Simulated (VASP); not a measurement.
A run of VASP 6.6.1 is set up as follows.

The input INCAR:

```
SYSTEM = Ge
PREC = Accurate ; ENCUT = 520
EDIFF = 1E-6 ; ISMEAR = 1
SIGMA = 0.1 ; LREAL = .FALSE.
LASPH = .TRUE. ; NELM = 60
ALGO = Normal ; ISIF = 2
LWAVE = .FALSE. ; LCHARG = .FALSE.
GGA = PS ; NBANDS = 21
```

KPOINTS

```
Automatic mesh
0
G
  12 12 12
  0 0 0
```

The input POSCAR:

```
Ge
1.0
   -2.5587932479      2.5587932479      1.4008505092
    2.5587932479     -2.5587932479      1.4008505092
    2.5587932479      2.5587932479     -1.4008505092
Ge
2
Direct
    0.2500000000      0.7500000000      0.5000000000
    0.5000000000      0.5000000000      0.0000000000
```

Potentials or basis: VASP PAW PBE potentials, release 64 (Ge_d).

Command:

```console
$ cat potpaw_PBE.64/Ge_d/POTCAR > POTCAR
$ mpirun -np 1 vasp_std > vasp.out
```

Question: What does it give for the band gap on the k mesh?

Answer: Zero (bands 14 and 15 overlap by 5.23 eV).

Question: What does it give for the pressure?

Answer: -0.1 GPa.

Stress tensor (GPa, compression positive):
```
-0.13  0.00  0.00
 0.00 -0.13  0.00
 0.00  0.00  0.01
```

Caveat: the PAW data sets were made with another functional, which shifts forces and pressure a little.

The PBEsol single point behind this (2 atoms in its input) took 1.7 min on one MPI rank of Intel Xeon Platinum 8259CL (Skylake/Cascade Lake). The host was shared with other jobs.
